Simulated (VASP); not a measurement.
## Gd: single point with PBE

Gd:

```
Gd
1.0
     3.64361    0.00000    0.00000
    -1.82180    3.15546    0.00000
     0.00000    0.00000    5.84046
Gd
2
Direct
  0.33333 0.66667 0.75000
  0.66667 0.33333 0.25000
```

| Item | Value |
| --- | --- |
| Program | VASP 6.6.1 |
| Task | single point |
| Functional | PBE |
| Potentials or basis | VASP PAW PBE potentials, release 64 (Gd) |
| Cutoff | 600 eV |
| k mesh | 14 × 14 × 8 |
| Occupations | gaussian, width 0.05 eV |
| Spin | collinear spin, antiferromagnetic start |
| Starting moments | [7.98, -7.98] μB |

- Pressure: -0.8 GPa
- Band gap on the k mesh: zero (filled and empty bands overlap)
- Net moment: 0.00 μB per cell
- Site moments: Gd +6.94, -6.94 μB
- Valence electrons inside the program's atomic spheres: Gd 15.20

Levels at points of the mesh, in eV from the Fermi level:
Spin up:
```
           k point  band 16  band 17  band 18  band 19  band 20  band 21
(0.00, 0.00, 0.00)    -4.62    -1.91     0.47     0.51     0.60     0.60
(0.50, 0.00, 0.00)    -1.79    -1.07    -0.90     0.28     0.55     0.61
(0.00, 0.00, 0.50)    -3.44    -2.74     0.22     0.48     0.62     0.62
(0.50, 0.00, 0.50)    -1.88    -1.59    -0.24     0.42     0.49     0.60
```
Spin down:
```
           k point  band 16  band 17  band 18  band 19  band 20  band 21
(0.00, 0.00, 0.00)    -4.62    -1.91     0.47     0.51     0.60     0.60
(0.50, 0.00, 0.00)    -1.79    -1.07    -0.90     0.28     0.55     0.61
(0.00, 0.00, 0.50)    -3.44    -2.74     0.22     0.48     0.62     0.62
(0.50, 0.00, 0.50)    -1.88    -1.59    -0.24     0.42     0.49     0.60
```

Wall time 23 min on 1 thread of Intel(R) Xeon(R) 6975P-C (Granite Rapids), with other jobs on the host, peak memory 0.57 GiB.

Caveat: the antiferromagnetic order is the one typed at the start, and another may lie lower; spin-orbit coupling is left out, which moves the levels of the heavy elements; semilocal functionals describe open f shells poorly, which spoils levels, moments and volumes. The state reached can hang on the start; a lower one may exist.
